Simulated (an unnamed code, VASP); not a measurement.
Two plane-wave programs on Al2P3

```
Al P
1.0
     3.37924   -1.71869    0.00197
     3.37924    1.71869    0.00197
    -1.80365    0.00000    7.22255
Al P
2 3
Cartesian
  2.2554 0.0000 1.4103
  2.6995 0.0000 5.8162
  0.0000 0.0000 0.0000
  0.7364 0.0000 4.3929
  4.2185 0.0000 2.8336
```

Change from the starting cell: the structure that the rattled tetradymite type (R-3m, No. 166) fell into.

Alike in both runs: functional PBE; k mesh 12 × 12 × 6; occupations gaussian, width 0.1 eV; no spin polarisation.

The unnamed code relaxed the structure, and its values are those at the end. VASP's run is a single point on that final structure, the one shown.

|  | VASP | unnamed code |
| --- | --- | --- |
| version | VASP 6.6.1 | unnamed code |
| potentials or method | VASP PAW PBE potentials, release 64 (Al, P) | scalar-relativistic, plane waves, PAW |
| plane-wave cutoff (eV) | 520 | 420 |
| valence electrons in the cell | 21 | 21 |

|  | VASP | unnamed code | unnamed code less VASP |
| --- | --- | --- | --- |
| gap on the k mesh at the Fermi level (eV) | none | none | - |
| pressure (GPa) | -0.1 | 0.0 | +0.13 |
| rms of the force components (eV/Å) | 0.009 | 0.004 | -0.0045 |

A gap of «none» marks a metal or a gap that the smearing closes.

Run times:

|  | unnamed code | VASP |
| --- | --- | --- |
| wall time | 40 s | not given |
| run on | 1 thread | 1 core |
| processor | Intel Xeon 6975P-C (Granite Rapids) | AMD EPYC 7R13 |
| launch command | `dft run input.yaml --threads 1 --pin off --max-ram 2560MiB --backend cpu --events-out ev --progress --plain --runs-dir out` | `mpirun -np 1 vasp_std > vasp.out` |

Each time is that of a single run on a shared host, so it is rough. The unnamed code's time covers its whole relaxation, of 4 steps. The unnamed code was a development build. These times show the scale of the cost.
